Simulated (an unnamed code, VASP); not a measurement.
# TiAl in VASP and in the unnamed code

File INCAR:

```
SYSTEM = TiAl
ALGO = Fast ; EDIFF = 1E-6
ENCUT = 520 ; GGA = PE
ISIF = 2 ; ISMEAR = 0
LASPH = .TRUE. ; LCHARG = .FALSE.
LREAL = .FALSE. ; LWAVE = .FALSE.
NBANDS = 23 ; NELM = 80
PREC = Accurate ; SIGMA = 0.1
```

File KPOINTS:

```
k-points
0
G
  6 6 4
  0 0 0
```

POSCAR

```
TiAl
1.0
    2.2684859100     -2.2941453800      0.0000000000
    2.2684859100      2.2941453800      0.0000000000
    0.0000000000      0.0000000000      6.8075546000
Ti Al
2 2
Direct
    0.0000000000      0.0000000000      0.3477057500
    0.0000000000      0.0000000000      0.6522942500
    0.5000000000      0.5000000000      0.0000000000
    0.0000000000      0.0000000000      0.0000000000
```

Input for the unnamed code:

```yaml
crystal:
  lattice:
    - [2.26848591, -2.29414538, 0.0]
    - [2.26848591, 2.29414538, 0.0]
    - [0.0, 0.0, 6.8075546]
  atoms:
    - { symbol: Ti, position: [0.0, 0.0, 0.34770575] }
    - { symbol: Ti, position: [0.0, 0.0, 0.65229425] }
    - { symbol: Al, position: [0.5, 0.5, 0.0] }
    - { symbol: Al, position: [0.0, 0.0, 0.0] }
basis:
  ecutwfc: 420
kpoints:
  mp_grid: { grid: [6, 6, 4] }
hamiltonian:
  xc: pbe
scf:
  occupations: { method: gaussian, width: 0.1 }
  lower_state_search: "off"
output:
  forces: true
  stress: true
  eigenvalues: true
```

Alike in both runs: task single point; functional PBE; k mesh 6 × 6 × 4; occupations gaussian, width 0.1 eV; no spin polarisation.

```csv
,VASP,unnamed code
version,VASP 6.6.1,unnamed code
potentials or method,"VASP PAW PBE potentials, release 64 (Ti_sv, Al)","scalar-relativistic, plane waves, PAW"
plane-wave cutoff (eV),520,420
valence electrons in the cell,30,30
```

|  | VASP | unnamed code | unnamed code less VASP |
| --- | --- | --- | --- |
| gap on the k mesh at the Fermi level (eV) | none | none | - |
| pressure (GPa) | 18.8 | 18.5 | -0.32 |
| traceless stress, the component that is largest in VASP (GPa) | -3.62 | -4.27 | -0.647 |
| rms of the force components (eV/Å) | 0.040 | 0.137 | +0.0971 |

Atom by atom the forces differ by 0.097 eV/Å (rms over components). A gap of «none» marks a metal or a gap that the smearing closes.

Run times:

|  | VASP | unnamed code |
| --- | --- | --- |
| wall time | not given | 5.1 s |
| run on | 1 core | 1 thread |
| processor | Intel Xeon 8259CL | Intel Xeon at 2.7 GHz |
| launch command | `mpirun -np 1 vasp_std > vasp.out` | `dft run input.yaml --threads 1 --pin off --max-ram 2560MiB --backend cpu --events-out ev --progress --plain --runs-dir out` |

Each run was timed once on a shared host, so it is rough. A run may also have computed things that aren't shown. The unnamed code was a development build. These times show the scale of the cost.
